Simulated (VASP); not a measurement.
# Be6S (P-31m) in VASP: further runs, part 2 of 2

VASP 6.6.1.

### 3 Single point, PBE

This run uses another cell than the first one, of 10.32 Å³/atom.

INCAR reads:

```
SYSTEM = Be6S
  PREC = Accurate
  ENCUT = 600
  EDIFF = 1E-6
  ISMEAR = 0
  SIGMA = 0.2
  LREAL = .FALSE.
  LASPH = .TRUE.
  NELM = 120
  ALGO = Normal
  ISIF = 2
  LWAVE = .FALSE.
  LCHARG = .FALSE.
  GGA = PE
  NBANDS = 18
  GGA_COMPAT = .FALSE.
```

KPOINTS reads:

```
Automatic mesh
0
G
  4 4 4
  0 0 0
```

POSCAR reads:

```
Be6S
1.0
    3.8997111114     -0.0000000025      0.0000000000
   -1.9498555536      3.3772488911      0.0000000000
    0.0000000000      0.0000000000      5.4851826812
Be S
6 1
Direct
    0.6656691174      0.6656691174      0.3369252683
    0.0000000000      0.6656691174      0.6630747317
    0.6656691174      0.0000000000      0.6630747317
    0.3343308826      0.3343308826      0.6630747317
    0.0000000000      0.3343308826      0.3369252683
    0.3343308826      0.0000000000      0.3369252683
    0.0000000000      0.0000000000      0.0000000000
```

Potentials or basis: VASP PAW PBE potentials, release 64 (Be, S).

The run is started by

```console
> cat potpaw_PBE.64/Be/POTCAR potpaw_PBE.64/S/POTCAR > POTCAR
> mpirun -np 1 vasp_std > vasp.out
```

OUTCAR:

```text
SYSTEM = Be6S
   PREC = Accurate
   ENCUT = 600
   EDIFF = 1E-6
   ISMEAR = 0
   LREAL = .FALSE.
   LASPH = .TRUE.
   NELM = 120
   ISIF = 2
   GGA = PE

 ion  position               nearest neighbor table
   1  0.666  0.666  0.337-   4 2.21   3 2.21   2 2.21   6 2.25   5 2.25   6 2.25   5 2.25   5 2.26
                             6 2.26   7 2.26
   2  0.000  0.666  0.663-   5 2.21   6 2.21   1 2.21   3 2.25   3 2.25   4 2.25   4 2.25   4 2.26
                             3 2.26   7 2.26
   3  0.666  0.000  0.663-   6 2.21   5 2.21   1 2.21   2 2.25   4 2.25   2 2.25   4 2.25   4 2.26
                             2 2.26   7 2.26
   4  0.334  0.334  0.663-   1 2.21   6 2.21   5 2.21   3 2.25   2 2.25   3 2.25   2 2.25   2 2.26
                             3 2.26   7 2.26
   5  0.000  0.334  0.337-   2 2.21   3 2.21   4 2.21   6 2.25   6 2.25   1 2.25   1 2.25   1 2.26
                             6 2.26   7 2.26
   6  0.334  0.000  0.337-   3 2.21   2 2.21   4 2.21   5 2.25   1 2.25   5 2.25   1 2.25   1 2.26
                             5 2.26   7 2.26
   7  0.000  0.000  0.000-   1 2.26   4 2.26   2 2.26   5 2.26   3 2.26   6 2.26

  LATTYP: Found a hexagonal cell.
 ALAT       =     3.8997111114
 C/A-ratio  =     1.4065612874

  Lattice vectors:

[... 186 lines left out ...]
      2      -3.1776      2.00000
      3      -2.0776      2.00000
      4       2.4862      2.00000
      5       2.4862      2.00000
      6       4.2117      2.00000
[... 250 lines left out ...]
      5       0.3017      2.00000
      6       0.9400      2.00000
[... 10 lines left out ...]
     17      14.1226      0.00000
     18      15.3406      0.00000

------------------------ aborting loop because EDIFF is reached ----------------------------------------

  FORCE on cell =-STRESS in cart. coord.  units (eV):
  Direction    XX          YY          ZZ          XY          YZ          ZX
  --------------------------------------------------------------------------------------
  -------------------------------------------------------------------------------------
  Total        0.0374447      0.0374447      0.0418035     -0.0000000      0.0000000      0.0000000
  in kB        0.8304514      0.8304514      0.9271216     -0.0000000      0.0000000      0.0000000
  external PRESSURE =       0.8626748 kB  Pullay stress =       0.0000000 kB

 VOLUME and BASIS-vectors are now :
 -----------------------------------------------------------------------------
  energy-cutoff  :      600.00
  volume of cell :       72.24
      direct lattice vectors                 reciprocal lattice vectors
     3.899711111 -0.000000003  0.000000000     0.256429251  0.148049497  0.000000000
    -1.949855554  3.377248891  0.000000000     0.000000000  0.296098994  0.000000000
     0.000000000  0.000000000  5.485182681     0.000000000  0.000000000  0.182309334

 POSITION                                       TOTAL-FORCE (eV/Angst)
 -----------------------------------------------------------------------------------
      1.29796      2.24813      1.84810        -0.005009     -0.008675     -0.003628
     -1.29796      2.24813      3.63709         0.005009     -0.008675      0.003628
      2.59592     -0.00000      3.63709        -0.010017      0.000000      0.003628
      0.65190      1.12912      3.63709         0.005009      0.008675      0.003628
     -0.65190      1.12912      1.84810        -0.005009      0.008675     -0.003628
      1.30379     -0.00000      1.84810         0.010017     -0.000000     -0.003628
      0.00000      0.00000      0.00000         0.000000     -0.000000      0.000000
 -----------------------------------------------------------------------------------
    total drift:                               -0.000000      0.000000     -0.000000

  FREE ENERGIE OF THE ION-ELECTRON SYSTEM (eV)
  ---------------------------------------------------
  free  energy   TOTEN  =       -25.5036702158 eV

  energy  without entropy=      -25.4789079593  energy(sigma->0) =      -25.49128909
```

OSZICAR:

```text
N       E                     dE             d eps       ncg     rms          rms(c)
DAV:   1     0.293344068358E+02    0.29334E+02   -0.76724E+03   468   0.945E+02
DAV:   2    -0.243183010191E+02   -0.53653E+02   -0.50643E+02   602   0.162E+02
DAV:   3    -0.270816406802E+02   -0.27633E+01   -0.26820E+01   662   0.304E+01
DAV:   4    -0.271158696242E+02   -0.34229E-01   -0.34182E-01   632   0.382E+00
DAV:   5    -0.271162892543E+02   -0.41963E-03   -0.41951E-03   660   0.440E-01    0.917E+00
DAV:   6    -0.256324232362E+02    0.14839E+01   -0.23212E+00   560   0.906E+00    0.468E+00
DAV:   7    -0.255227956175E+02    0.10963E+00   -0.48180E-01   650   0.383E+00    0.333E+00
DAV:   8    -0.255038275608E+02    0.18968E-01   -0.56344E-02   574   0.133E+00    0.899E-01
DAV:   9    -0.255035179013E+02    0.30966E-03   -0.43492E-03   622   0.454E-01    0.275E-01
DAV:  10    -0.255036858536E+02   -0.16795E-03   -0.20081E-03   548   0.229E-01    0.805E-02
DAV:  11    -0.255036568837E+02    0.28970E-04   -0.71894E-05   592   0.515E-02    0.355E-02
DAV:  12    -0.255036716326E+02   -0.14749E-04   -0.60708E-05   562   0.412E-02    0.108E-02
DAV:  13    -0.255036702267E+02    0.14059E-05   -0.51125E-06   596   0.133E-02    0.745E-03
DAV:  14    -0.255036702158E+02    0.10957E-07   -0.64457E-07   308   0.450E-03
   1 F= -.25503670E+02 E0= -.25491289E+02  d E =-.247623E-01
```

stdout:

```text
POSCAR found type information on POSCAR BeS
 POSCAR found :  2 types and       7 ions
 scaLAPACK will be used
 LDA part: xc-table for (Slater+PW92), standard interpolation
 POSCAR, INCAR and KPOINTS ok, starting setup
 FFT: planning ... GRIDC
 FFT: planning ... GRID_SOFT
 FFT: planning ... GRID
 WAVECAR not read
 entering main loop
```

Run time: 23 s. Hardware: 1 thread of Intel Xeon 8481C, shared host; peak memory 0.21 GiB.

Results:

* Free energy: -25.5037 eV
* Pressure: 0.1 GPa
* Largest force: 0.011 eV/Å
* Band gap on the k mesh: zero (bands 9 and 10 overlap by 0.05 eV)

Forces in eV/Å, atoms in the order of the input:
```
Be  -0.005 -0.009 -0.004
Be   0.005 -0.009  0.004
Be  -0.010  0.000  0.004
Be   0.005  0.009  0.004
Be  -0.005  0.009 -0.004
Be   0.010  0.000 -0.004
S    0.000  0.000  0.000
```

Caveat: the k points lie up to 0.47 Å⁻¹ apart; semilocal functionals underestimate gaps, and a narrow one can read as zero.

### 4 Relaxation of cell and atoms, PBE

This run uses another cell than the first one, of 10.81 Å³/atom.

INCAR reads:

```
  PREC = Accurate
  ENCUT = 600
  EDIFF = 1E-7
  ISMEAR = 0
  SIGMA = 0.2
  LREAL = F
  LASPH = T
  NELM = 120
  ALGO = Normal
  ISIF = 3
  LWAVE = F
  LCHARG = F
  GGA = PE
  IBRION = 2
  NSW = 36
  EDIFFG = -0.08
  GGA_COMPAT = F
  NELMIN = 4
```

KPOINTS reads:

```
Automatic mesh
0
Gamma
  4 4 4
```

POSCAR reads:

```
Be6S
1.0
    4.5511184700      0.0000000000      0.0000000000
   -2.2755592300      3.9413842100      0.0000000000
    0.0000000000      0.0000000000      4.2174678200
Be S
6 1
Direct
    0.6688615100      0.6688615100      0.2607338700
    0.0000000000      0.6688615100      0.7392661300
    0.6688615100      0.0000000000      0.7392661300
    0.3311384900      0.3311384900      0.7392661300
    0.0000000000      0.3311384900      0.2607338700
    0.3311384900      0.0000000000      0.2607338700
    0.0000000000      0.0000000000      0.0000000000
```

The run is started by

```console
> cat potpaw_PBE.64/Be/POTCAR potpaw_PBE.64/S/POTCAR > POTCAR
> mpirun -np 1 vasp_std > vasp.out
```

Wall time 5 min (1 thread of Intel Xeon (Emerald Rapids), shared host); peak memory 0.22 GiB.

Results (log left out):

- Free energy: -25.5017 eV
- Relaxed volume: 10.31 Å³/atom
- Relaxed cell: a = 3.904 Å, b = 3.904 Å, c = 5.469 Å, α = 90.00°, β = 90.00°, γ = 120.00°
- Space group after relaxing (to 0.1 Å): P-31m (No. 162)
- Energy gained by relaxing: 665.3 meV/atom
- Ionic steps: 28
- Pressure after relaxing: 0.1 GPa
- Largest force after relaxing: 0.025 eV/Å
- Band gap on the k mesh: zero (bands 9 and 10 overlap by 0.06 eV)

Forces in eV/Å, atoms in the order of the input:
```
Be  -0.007 -0.012  0.021
Be   0.007 -0.012 -0.021
Be  -0.014  0.000 -0.021
Be   0.007  0.012 -0.021
Be  -0.007  0.012  0.021
Be   0.014  0.000  0.021
S    0.000  0.000  0.000
```

Stress tensor (GPa, compression positive):
```
-0.18  0.00  0.00
 0.00 -0.18  0.00
 0.00  0.00  0.65
```

The path:
```csv
step,energy change (eV),largest force (eV/Å),pressure (GPa),volume (Å³)
1,0.0000,3.1600,10.05,75.65
2,-1.6253,0.6462,-6.49,83.32
3,-1.6444,0.4411,-7.69,84.42
4,-1.9578,0.1549,-3.25,78.34
5,-2.0175,0.1122,0.18,75.01
6,-2.1669,0.2127,1.53,73.52
7,-2.6901,0.9761,7.10,68.63
8,-1.8338,2.2503,35.28,57.35
9,-2.9547,1.3547,11.72,65.49
10,-2.9180,1.6001,17.13,62.99
11,-2.9561,1.5163,15.19,63.81
12,-2.9830,1.5376,15.36,63.73
13,-3.0470,1.5969,15.98,63.49
14,-3.0935,1.6965,17.81,62.94
15,-3.1885,1.6591,16.72,63.38
16,-3.4488,1.5448,13.62,64.72
17,-3.8606,1.2968,8.24,67.45
18,-4.2953,0.7631,-0.08,73.07
19,-4.3262,0.6036,-2.19,74.86
20,-4.3869,0.5527,-1.99,74.45
21,-4.5280,0.4133,-1.07,73.19
22,-4.5799,0.5273,2.28,70.61
23,-4.6013,0.4023,0.58,71.64
24,-4.6022,0.4165,0.81,71.47
25,-4.6351,0.2790,0.63,71.63
26,-4.6530,0.0478,0.58,71.84
27,-4.6531,0.0578,0.57,71.83
28,-4.6572,0.0250,0.10,72.19
```

Final structure:
```
CELL_PARAMETERS angstrom
3.90425 0.00000 0.00000
-1.95213 3.38118 0.00000
0.00000 0.00000 5.46869
ATOMIC_POSITIONS crystal
Be 0.66568 0.66568 0.33643
Be 0.00000 0.66568 0.66357
Be 0.66568 0.00000 0.66357
Be 0.33432 0.33432 0.66357
Be 0.00000 0.33432 0.33643
Be 0.33432 0.00000 0.33643
S 0.00000 0.00000 0.00000
```

Levels at points of the mesh, in eV from the Fermi level:
| k point | band 7 | band 8 | band 9 | band 10 | band 11 | band 12 |
| --- | --- | --- | --- | --- | --- | --- |
| (0.00, 0.00, 0.00) | -0.55 | -0.08 | -0.08 | 0.16 | 0.79 | 0.79 |
| (0.50, 0.00, 0.00) | -3.47 | -2.92 | -1.42 | 2.03 | 2.23 | 4.07 |
| (0.00, 0.00, 0.50) | -0.66 | -0.42 | -0.14 | -0.14 | 0.89 | 0.89 |
| (0.50, 0.00, 0.50) | -2.43 | -2.03 | -0.78 | 0.78 | 1.06 | 2.18 |

Caveat: the k points lie up to 0.46 Å⁻¹ apart in the final cell; semilocal functionals underestimate gaps, and a narrow one can read as zero; a cell axis changed by over 15 % at a fixed basis, so the end point is rough.

### 5 Single point, PBE

INCAR reads:

```
SYSTEM = Be6S
PREC = Accurate
ENCUT = 600
EDIFF = 1E-6
ISMEAR = 0
SIGMA = 0.1
LREAL = .FALSE.
LASPH = .TRUE.
NELM = 120
ALGO = Normal
ISIF = 2
LWAVE = .FALSE.
LCHARG = .TRUE.
GGA = PE
LELF = .TRUE.
LVHAR = .TRUE.
NBANDS = 18
GGA_COMPAT = .FALSE.
```

KPOINTS reads:

```
Automatic mesh
0
G
  6 6 4
  0 0 0
```

POSCAR reads:

```
Be6S
1.0
    3.8905204443      0.0000000000      0.0000000000
   -1.9452602221      3.3692895387      0.0000000000
    0.0000000000      0.0000000000      5.4938809733
Be S
6 1
Direct
    0.6654939150      0.6654939150      0.3369354894
    0.3345060850      0.0000000000      0.3369354894
    0.0000000000      0.3345060850      0.3369354894
    0.6654939150      0.0000000000      0.6630645106
    0.0000000000      0.6654939150      0.6630645106
    0.3345060850      0.3345060850      0.6630645106
    0.0000000000      0.0000000000      0.0000000000
```

The run is started by

```console
> cat potpaw_PBE.64/Be/POTCAR potpaw_PBE.64/S/POTCAR > POTCAR
> mpirun -np 1 vasp_std > vasp.out
```

It took 47 s on 1 thread of Intel Xeon 8481C, shared host; peak memory 0.21 GiB.

Results (log left out):

* Free energy: -25.5394 eV
* Pressure: 0.2 GPa
* Largest force: 0.019 eV/Å
* Band gap on the k mesh: zero (bands 9 and 10 overlap by 0.38 eV)

Forces on the atoms (eV/Å):
```
Be  -0.003 -0.005 -0.018
Be   0.005  0.000 -0.018
Be  -0.003  0.005 -0.018
Be  -0.005  0.000  0.018
Be   0.003 -0.005  0.018
Be   0.003  0.005  0.018
S    0.000  0.000  0.000
```

Stress tensor (GPa, compression positive):
```
0.29 0.00 0.00
0.00 0.29 0.00
0.00 0.00 0.14
```

Levels at points of the mesh, in eV from the Fermi level:
```tsv
k point	band 5	band 6	band 7	band 8	band 9	band 10	band 11	band 12	band 13	band 14
(0.00, 0.00, 0.00)	-3.28	-1.56	-0.61	-0.12	-0.12	0.10	0.73	0.73	1.49	3.67
(0.50, 0.00, 0.00)	-4.67	-4.06	-3.54	-3.02	-1.49	1.96	2.19	4.00	4.85	5.55
(0.00, 0.00, 0.50)	-3.30	-2.73	-0.73	-0.49	-0.18	-0.18	0.84	0.84	1.67	3.17
(0.50, 0.00, 0.50)	-4.78	-3.67	-2.49	-2.12	-0.90	0.67	0.95	2.15	5.02	6.32
```

Caveat: semilocal functionals underestimate gaps, and a narrow one can read as zero.

### 6 Overview

| task | cell | k mesh | smearing | gap on the mesh (eV) | pressure (GPa) | relaxed volume (Å³/atom) | largest force (eV/Å) |
| --- | --- | --- | --- | --- | --- | --- | --- |
| relaxation of cell and atoms | relaxed from a = 3.891, b = 3.891, c = 5.494 Å, angles 90.0, 90.0, 120.0°, 7 atoms, atomic positions A | 12 × 12 × 6 | gaussian 0.1 eV | none | -0.1 | 10.38 | - |
| single point | a = 3.900, b = 3.900, c = 5.485 Å, angles 90.0, 90.0, 120.0°, 7 atoms, atomic positions B | 4 × 4 × 4 | gaussian 0.2 eV | none | 0.1 | - | 0.01 |
| relaxation of cell and atoms | relaxed from a = 4.551, b = 4.551, c = 4.217 Å, angles 90.0, 90.0, 120.0°, 7 atoms, atomic positions C | 4 × 4 × 4 | gaussian 0.2 eV | none | 0.1 | 10.31 | 0.02 |
| single point | a = 3.891, b = 3.891, c = 5.494 Å, angles 90.0, 90.0, 120.0°, 7 atoms, atomic positions A | 6 × 6 × 4 | gaussian 0.1 eV | none | 0.2 | - | 0.02 |

Alike in all rows: level PBE; potentials or basis VASP PAW PBE potentials, release 64 (Be, S); no spin polarisation; cutoff (eV) 600.

Caveats: some runs use coarse meshes; semilocal functionals underestimate gaps, and a narrow one can read as zero; a cell axis changed by over 15 % at a fixed basis, so the end point is rough (at least some runs).

Absolute energies hang on the potentials; compare differences alone.
